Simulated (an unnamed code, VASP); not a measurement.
**Two plane-wave programs on Ga3P**

```
CELL_PARAMETERS angstrom
3.71496 2.14483 3.06706
-3.71496 2.14483 3.06706
0.00000 -4.28966 3.06706
ATOMIC_POSITIONS crystal
Ga 0.75034 0.31153 0.75034
Ga 0.75034 0.75034 0.31153
Ga 0.31153 0.75034 0.75034
Ga 0.24966 0.68847 0.24966
Ga 0.68847 0.24966 0.24966
Ga 0.24966 0.24966 0.68847
P 0.20346 0.20346 0.20346
P 0.79654 0.79654 0.79654
```

Alike in both runs: functional PBE; k mesh 6 × 6 × 6; occupations gaussian, width 0.1 eV; no spin polarisation.

The unnamed code relaxed the structure, and its values are those at the end. VASP's run is a single point on that final structure, the one shown.

|  | VASP | unnamed code |
| --- | --- | --- |
| version | VASP 6.6.1 | unnamed code |
| potentials or method | VASP PAW PBE potentials, release 64 (Ga_d, P) | scalar-relativistic, plane waves, PAW |
| plane-wave cutoff (eV) | 520 | 420 |
| valence electrons in the cell | 88 | 88 |

|  | VASP | unnamed code | unnamed code less VASP |
| --- | --- | --- | --- |
| gap on the k mesh at the Fermi level (eV) | none | none | - |
| pressure (GPa) | 0.2 | 0.0 | -0.20 |

A gap of «none» marks a metal or a gap that the smearing closes.

Run times:

|  | unnamed code | VASP |
| --- | --- | --- |
| wall time | 6.6 min | not given |
| run on | 1 thread | 1 core |
| processor | Intel Xeon Platinum 8259CL (Skylake/Cascade Lake) | Intel Xeon 6975P-C (Granite Rapids) |
| launch command | `dft run input.yaml --threads 1 --pin off --max-ram 2560MiB --backend cpu --events-out ev --progress --plain --runs-dir out` | `mpirun -np 1 vasp_std > vasp.out` |

Each run was timed once on a host shared with other jobs, which can slow it. The unnamed code's time covers its whole relaxation, of 18 steps. The unnamed code was a development build. These times show the scale of the cost.
